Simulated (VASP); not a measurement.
# O (Pm-3m) in VASP: notebook

The runs below take O through electric field gradients, with PBE.

Program: VASP 6.6.1. These are calculated values, not measurements. Logs are shortened: lines on timing, memory, paths and dates and some standing lists are left out, and cuts for length are marked.

**1. The cell of the first run**

It takes space group Pm-3m (No. 221, cubic). Conventional cell: a = 1.997 Å, b = 1.997 Å, c = 1.997 Å, α = 90.00°, β = 90.00°, γ = 90.00°. O (site symmetry m-3m) has 6 O at 2.00 Å within 2.6 Å.

**2. Electric field gradients, PBE**

Input file INCAR:

```
PREC     = Accurate       # precision mode
ENCUT    = 520            # plane-wave cutoff, eV
EDIFF    = 1E-8           # SCF threshold, eV
ISMEAR   = -1             # smearing method
SIGMA    = 0.03           # smearing width, eV
LREAL    = False          # projectors in reciprocal space
LASPH    = True           # aspherical terms in the spheres
NELM     = 60             # most SCF steps
ALGO     = Normal         # electronic algorithm
ISIF     = 2              # what is computed and relaxed
LWAVE    = False          # write WAVECAR
LCHARG   = False          # write CHGCAR
GGA      = PE             # functional
LEFG     = True         
NBANDS   = 9              # bands
```

Input file KPOINTS:

```
regular mesh
0
Gamma
  18 18 18
```

Input file POSCAR:

```
O
1.0
    1.9971396344      0.0000000000      0.0000000000
    0.0000000000      1.9971396344      0.0000000000
    0.0000000000      0.0000000000      1.9971396344
O
1
Direct
    0.0000000000      0.0000000000      0.0000000000
```

Potentials or basis: VASP PAW PBE potentials, release 64 (O).

Launch:

```bash
$ cat potpaw_PBE.64/O/POTCAR > POTCAR
$ mpirun -np 1 vasp_std > vasp.out
```

OUTCAR:

```text
PREC = Accurate
   ENCUT = 520
   EDIFF = 1E-8
   ISMEAR = -1
   LREAL = False
   LASPH = True
   NELM = 60
   ISIF = 2
   GGA = PE

 ion  position               nearest neighbor table
   1  0.000  0.000  0.000-

  LATTYP: Found a simple cubic cell.
 ALAT       =     1.9971396344

  Lattice vectors:

 A1 = (   1.9971396344,   0.0000000000,   0.0000000000)
 A2 = (   0.0000000000,   1.9971396344,   0.0000000000)
 A3 = (   0.0000000000,   0.0000000000,   1.9971396344)

Analysis of symmetry for initial positions (statically):
=====================================================================
 Subroutine PRICEL returns:
 Original cell was already a primitive cell.

 Routine SETGRP: Setting up the symmetry group for a
 simple cubic supercell.

 Subroutine GETGRP returns: Found 48 space group operations
 (whereof 48 operations were pure point group operations)
 out of a pool of 48 trial point group operations.

The static configuration has the point symmetry O_h .

Analysis of symmetry for dynamics (positions and initial velocities):
=====================================================================
 Subroutine PRICEL returns:
 Original cell was already a primitive cell.

 Routine SETGRP: Setting up the symmetry group for a
 simple cubic supercell.

 Subroutine GETGRP returns: Found 48 space group operations
 (whereof 48 operations were pure point group operations)
 out of a pool of 48 trial point group operations.

The dynamic configuration has the point symmetry O_h .

 Subroutine INISYM returns: Found 48 space group operations
 (whereof 48 operations are pure point group operations),
 and found     1 'primitive' translations

----------------------------------------------------------------------------------------

                                     Primitive cell

  volume of cell :       7.9657

  direct lattice vectors                    reciprocal lattice vectors
     1.997139634  0.000000000  0.000000000     0.500716116  0.000000000  0.000000000
     0.000000000  1.997139634  0.000000000     0.000000000  0.500716116  0.000000000
     0.000000000  0.000000000  1.997139634     0.000000000  0.000000000  0.500716116

  length of vectors
     1.997139634  1.997139634  1.997139634     0.500716116  0.500716116  0.500716116

  position of ions in fractional coordinates (direct lattice)
     0.000000000  0.000000000  0.000000000

  ion indices of the primitive-cell ions
   primitive index   ion index
                 1           1

----------------------------------------------------------------------------------------

 KPOINTS: regular mesh

Automatic generation of k-mesh.
 Grid dimensions read from file:
 generate k-points for:   18   18   18

 Generating k-lattice:

  Cartesian coordinates                     Fractional coordinates (reciprocal lattice)
     0.027817562  0.000000000  0.000000000     0.055555556  0.000000000  0.000000000
     0.000000000  0.027817562  0.000000000     0.000000000  0.055555556  0.000000000
     0.000000000  0.000000000  0.027817562     0.000000000  0.000000000  0.055555556

  Length of vectors
     0.027817562  0.027817562  0.027817562

  Shift w.r.t. Gamma in fractional coordinates (k-lattice)
     0.000000000  0.000000000  0.000000000

 Subroutine IBZKPT returns following result:
 ===========================================

 Found    220 irreducible k-points:

 Following reciprocal coordinates:
            Coordinates               Weight
  0.000000  0.000000  0.000000      1.000000
  0.055556  0.000000  0.000000      6.000000
  0.111111  0.000000  0.000000      6.000000
  0.166667  0.000000  0.000000      6.000000
  0.222222  0.000000  0.000000      6.000000
  0.277778  0.000000  0.000000      6.000000
[... 16 lines left out ...]
  0.277778  0.111111  0.000000     24.000000
  0.333333  0.111111  0.000000     24.000000
 [... further k-points ...]
   k-points           NKPTS =    220   k-points in BZ     NKDIM =    220   number of bands    NBANDS=      9
   number of dos      NEDOS =    301   number of ions     NIONS =      1
   total plane-waves  NPLWV =   4096
   dimension x,y,z NGX =    16 NGY =   16 NGZ =   16
   dimension x,y,z NGXF=    32 NGYF=   32 NGZF=   32
   ions per type =               1
   NGX,Y,Z   is equivalent  to a cutoff of  13.32, 13.32, 13.32 a.u.
   NGXF,Y,Z  is equivalent  to a cutoff of  26.64, 26.64, 26.64 a.u.
 SYSTEM =  unknown system
   PREC   = accura    normal or accurate (medium, high low for compatibility)
   ISTART =      0    job   : 0-new  1-cont  2-samecut
   ICHARG =      2    charge: 1-file 2-atom 10-const
   ISPIN  =      1    spin polarized calculation?
   LNONCOLLINEAR =      F non collinear calculations
   LSORBIT =      F    spin-orbit coupling
   LASPH  =      T    aspherical Exc in radial PAW
   ENCUT  =  520.0 eV  38.22 Ry    6.18 a.u.   3.71  3.71  3.71*2*pi/ulx,y,z
   NELM   =     60;   NELMIN=  2; NELMDL= -5     # of ELM steps
   EDIFF  = 0.1E-07   stopping-criterion for ELM
   LREAL  =      F    real-space projection
   EDIFFG = 0.1E-06   stopping-criterion for IOM
   NSW    =      0    number of steps for IOM
   IBRION =     -1    ionic relax: 0-MD 1-quasi-New 2-CG
   NFREE  =      0    steps in history (QN), initial steepest desc. (CG)
   ISIF   =      2    stress and relaxation
   ISYM   =      2    0-nonsym 1-usesym 2-fastsym
   POTIM  = 0.5000    time-step for ionic-motion
   TEBEG  =    0.0;   TEEND  =   0.0 temperature during run
   PSTRESS=    0.0 pullay stress
   NELECT =       6.0000    total number of electrons
   NUPDOWN=      -1.0000    fix difference up-down
   EMIN   =  10.00;   EMAX   =-10.00  energy-range for DOS
   EFERMI =   0.00;   METHOD = LEGACY
   ISMEAR =    -1;   SIGMA  =   0.03  broadening in eV -4-tet -1-fermi 0-gaus
   EFERMI_NEDOS =   21; number of points for ismear=-14 and -15
   IALGO  =     38    algorithm
   IMIX   =      4    mixing-type and parameters
     AMIX     =   0.40;   BMIX     =  1.00
     AMIX_MAG =   1.60;   BMIX_MAG =  1.00
  volume/ion in A,a.u.               =       7.97        53.76
  Fermi-wavevector in a.u.,A,eV,Ry     =   1.489533  2.814809 30.187366  2.218709
  Thomas-Fermi vector in A             =   2.602429
   LORBIT       =      0    0 simple, 1 ext, 2 COOP (PROOUT), +10 PAW based schemes
   GGA     = PE    functional components
   LHFCALC =     F    Hartree Fock is set to
   AEXX    =    0.0000 exact exchange contribution
   IVDW    =     0    specifies the selected vdW correction
   LEPSILON=     F    determine dielectric tensor
   LRPA    =     F    only Hartree local field effects (RPA)
 non-spin polarized calculation
  energy-cutoff  :      520.00
  volume of cell :        7.97
 maximum number of plane-waves:       228
 NGX is ok and might be reduce to    16
   NGX =  7   NGY =  7   NGZ =  7

 number of electron       6.0000000 magnetization

 Free energy of the ion-electron system (eV)
  ---------------------------------------------------
  ext. energy  EPLUGINS =         0.00000000
  ---------------------------------------------------
  free energy    TOTEN  =        -3.11634905 eV

  energy without entropy =       -3.11405876  energy(sigma->0) =       -3.11520390

 E-fermi :   2.5812     XC(G=0): -11.8780

 val. band max:        2.5643006066   @ k =   0.4444   0.3889   0.2222
 cond. band min:       2.5876891353   @ k =   0.3889   0.1667   0.1111
 fundamental gap:      0.0233885286
 Fermi energy:         2.5811687253

 k-point     1 :       0.0000    0.0000    0.0000
  band No.  band energies     occupation
      1     -19.5949      2.00000
      2       3.6251      0.00000
      3       3.6251      0.00000
      4       3.6251      0.00000
      5      18.4871      0.00000
      6      29.6272      0.00000
      7      29.6272      0.00000
      8      47.0860      0.00000
      9      47.0860      0.00000

 k-point     2 :       0.0556    0.0000    0.0000
  band No.  band energies     occupation
      1     -19.5229      2.00000
      2       3.3038      0.00000
      3       3.6524      0.00000
      4       3.6524      0.00000
      5      18.6293      0.00000
      6      29.7322      0.00000
      7      29.7964      0.00000
      8      46.8579      0.00000
      9      46.8618      0.00000

 k-point     3 :       0.1111    0.0000    0.0000
  band No.  band energies     occupation
      1     -19.3079      2.00000
      2       2.4174      1.99153
      3       3.7323      0.00000
      4       3.7323      0.00000
      5      19.0189      0.00000
      6      30.0464      0.00000
      7      30.2095      0.00000
      8      46.2279      0.00000
      9      46.2279      0.00000

 k-point     4 :       0.1667    0.0000    0.0000
  band No.  band energies     occupation
      1     -18.9593      2.00000
      2       1.1407      2.00000
      3       3.8562      0.00000
      4       3.8562      0.00000
      5      19.5824      0.00000
      6      30.5645      0.00000
      7      30.6198      0.00000
      8      45.2610      0.00000
      9      45.2610      0.00000
[... 205 lines left out ...]
 k-point    22 :       0.2222    0.1111    0.0000
  band No.  band energies     occupation
      1     -18.2134      2.00000
      2      -0.1550      2.00000
      3       2.9088      0.00004
      4       4.1124      0.00000
      5      20.5280      0.00000
      6      30.9775      0.00000
      7      31.7316      0.00000
      8      41.9222      0.00000
      9      44.1846      0.00000

 k-point    23 :       0.2778    0.1111    0.0000
  band No.  band energies     occupation
      1     -17.6638      2.00000
      2      -1.6509      2.00000
      3       3.1249      0.00000
      4       4.2784      0.00000
      5      21.1337      0.00000
      6      30.6622      0.00000
      7      32.4620      0.00000
      8      40.9750      0.00000
      9      43.1804      0.00000

 k-point    24 :       0.3333    0.1111    0.0000
  band No.  band energies     occupation
      1     -17.0742      2.00000
      2      -3.0505      2.00000
      3       3.3351      0.00000
      4       4.4380      0.00000
      5      21.7480      0.00000
      6      30.0209      0.00000
      7      33.3525      0.00000
      8      39.9655      0.00000
      9      42.2277      0.00000

 [... further k-points ...]

------------------------ aborting loop because EDIFF is reached ----------------------------------------

  FORCE on cell =-STRESS in cart. coord.  units (eV):
  Direction    XX          YY          ZZ          XY          YZ          ZX
  --------------------------------------------------------------------------------------
  -------------------------------------------------------------------------------------
  Total       -0.0188763     -0.0188763     -0.0188763      0.0000000      0.0000000     -0.0000000
  in kB       -3.7966721     -3.7966721     -3.7966721      0.0000000      0.0000000     -0.0000000
  external PRESSURE =      -3.7966721 kB  Pullay stress =       0.0000000 kB

 VOLUME and BASIS-vectors are now :
 -----------------------------------------------------------------------------
  energy-cutoff  :      520.00
  volume of cell :        7.97
      direct lattice vectors                 reciprocal lattice vectors
     1.997139634  0.000000000  0.000000000     0.500716116  0.000000000  0.000000000
     0.000000000  1.997139634  0.000000000     0.000000000  0.500716116  0.000000000
     0.000000000  0.000000000  1.997139634     0.000000000  0.000000000  0.500716116

 POSITION                                       TOTAL-FORCE (eV/Angst)
 -----------------------------------------------------------------------------------
      0.00000      0.00000      0.00000         0.000000      0.000000      0.000000
 -----------------------------------------------------------------------------------
    total drift:                               -0.000000      0.000000     -0.000000

  FREE ENERGIE OF THE ION-ELECTRON SYSTEM (eV)
  ---------------------------------------------------
  free  energy   TOTEN  =        -3.1163490463 eV

  energy  without entropy=       -3.1140587552  energy(sigma->0) =       -3.11520390

 Electric field gradients (V/A^2)
---------------------------------------------------------------------
 ion       V_xx      V_yy      V_zz      V_xy      V_xz      V_yz
---------------------------------------------------------------------
   1      -0.000    -0.000    -0.000    -0.000     0.000     0.000
---------------------------------------------------------------------

 Electric field gradients after diagonalization (V/A^2)
 (convention: |V_zz| > |V_xx| > |V_yy|)
----------------------------------------------------------------------
 ion       V_xx      V_yy      V_zz     asymmetry (V_yy - V_xx)/ V_zz
----------------------------------------------------------------------
   1      -0.000    -0.000    -0.000      -0.288
----------------------------------------------------------------------

           NMR quadrupolar parameters

 Cq : quadrupolar parameter    Cq=e*Q*V_zz/h
 eta: asymmetry parameters     (V_yy - V_xx)/ V_zz
 Q  : nuclear electric quadrupole moment in mb (millibarn)
----------------------------------------------------------------------
 ion       Cq(MHz)       eta       Q (mb)
----------------------------------------------------------------------
   1      -0.000      -0.288       1.000
----------------------------------------------------------------------
```

Run time: 3.6 s. Hardware: 1 thread of Intel Xeon 6975P-C (Granite Rapids), shared host; peak memory 0.11 GiB.

What came out:

| Item | Value |
| --- | --- |
| Free energy | -3.1163 eV |
| Pressure | -0.4 GPa |
| Band gap on the k mesh | zero (band 3 reaches 4.60 eV, above the bottom of band 4 at -0.98 eV) |

Levels at points of the mesh, in eV from the Fermi level:
```
           k point  band 1  band 2  band 3  band 4  band 5  band 6  band 7  band 8
(0.00, 0.00, 0.00)  -22.18    1.04    1.04    1.04   15.91   27.05   27.05   44.50
(0.50, 0.00, 0.00)  -18.79   -8.13    2.02    2.02   21.05   25.35   32.93   37.79
(0.50, 0.50, 0.00)  -15.84   -5.51   -5.51    2.82   13.58   30.84   30.84   34.68
(0.50, 0.50, 0.50)  -13.20   -3.56   -3.56   -3.56   20.83   20.83   20.83   25.60
```

Caveat: without QUAD_EFG the Cq values of the log hold for a quadrupole moment of 1 mb, not for the nuclei.

**3. Electric field gradients, PBE (volume scaled by 0.96)**

Input file INCAR:

```
ALGO     = Normal         # electronic algorithm
EDIFF    = 1E-8           # SCF threshold, eV
ENCUT    = 520            # plane-wave cutoff, eV
GGA      = PE             # functional
ISIF     = 2              # what is computed and relaxed
ISMEAR   = -1             # smearing method
LASPH    = True           # aspherical terms in the spheres
LCHARG   = False          # write CHGCAR
LEFG     = True         
LREAL    = False          # projectors in reciprocal space
LWAVE    = False          # write WAVECAR
NBANDS   = 9              # bands
NELM     = 60             # most SCF steps
PREC     = Accurate       # precision mode
SIGMA    = 0.03           # smearing width, eV
```

Input file KPOINTS:

```
k-points
0
Gamma
  18 18 18
```

Input file POSCAR:

```
O
1.0
    1.9701479522      0.0000000000      0.0000000000
    0.0000000000      1.9701479522      0.0000000000
    0.0000000000      0.0000000000      1.9701479522
O
1
Direct
    0.0000000000      0.0000000000      0.0000000000
```

Potentials or basis: VASP PAW PBE potentials, release 64 (O).

Launch:

```bash
$ cat potpaw_PBE.64/O/POTCAR > POTCAR
$ mpirun -np 1 vasp_std > vasp.out
```

OUTCAR:

```text
EDIFF = 1E-8
   ENCUT = 520
   GGA = PE
   ISIF = 2
   ISMEAR = -1
   LASPH = True
   LREAL = False
   NELM = 60
   PREC = Accurate

 ion  position               nearest neighbor table
   1  0.000  0.000  0.000-

  LATTYP: Found a simple cubic cell.
 ALAT       =     1.9701479522

  Lattice vectors:

 A1 = (   1.9701479522,   0.0000000000,   0.0000000000)
[... 494 lines left out ...]
 -----------------------------------------------------------------------------------
    total drift:                               -0.000000      0.000000     -0.000000

  FREE ENERGIE OF THE ION-ELECTRON SYSTEM (eV)
  ---------------------------------------------------
  free  energy   TOTEN  =        -3.1087290482 eV

  energy  without entropy=       -3.1065274867  energy(sigma->0) =       -3.10762827

 Electric field gradients (V/A^2)
---------------------------------------------------------------------
 ion       V_xx      V_yy      V_zz      V_xy      V_xz      V_yz
---------------------------------------------------------------------
   1       0.000    -0.000    -0.000    -0.000    -0.000    -0.000
---------------------------------------------------------------------

 Electric field gradients after diagonalization (V/A^2)
 (convention: |V_zz| > |V_xx| > |V_yy|)
----------------------------------------------------------------------
 ion       V_xx      V_yy      V_zz     asymmetry (V_yy - V_xx)/ V_zz
----------------------------------------------------------------------
   1       0.000    -0.000    -0.000       0.116
----------------------------------------------------------------------

           NMR quadrupolar parameters

 Cq : quadrupolar parameter    Cq=e*Q*V_zz/h
 eta: asymmetry parameters     (V_yy - V_xx)/ V_zz
 Q  : nuclear electric quadrupole moment in mb (millibarn)
----------------------------------------------------------------------
 ion       Cq(MHz)       eta       Q (mb)
----------------------------------------------------------------------
   1      -0.000       0.116       1.000
----------------------------------------------------------------------
```

Run time: 3.4 s. Hardware: 1 thread of Intel Xeon 6975P-C (Granite Rapids), shared host; peak memory 0.11 GiB.

Results:

* Free energy: -3.1087 eV
* Pressure: 7.3 GPa
* Band gap on the k mesh: zero (band 3 reaches 5.27 eV, above the bottom of band 4 at -0.61 eV)

Caveat: without QUAD_EFG the Cq values of the log hold for a quadrupole moment of 1 mb, not for the nuclei.

(Part 1 of 2 ends here.)
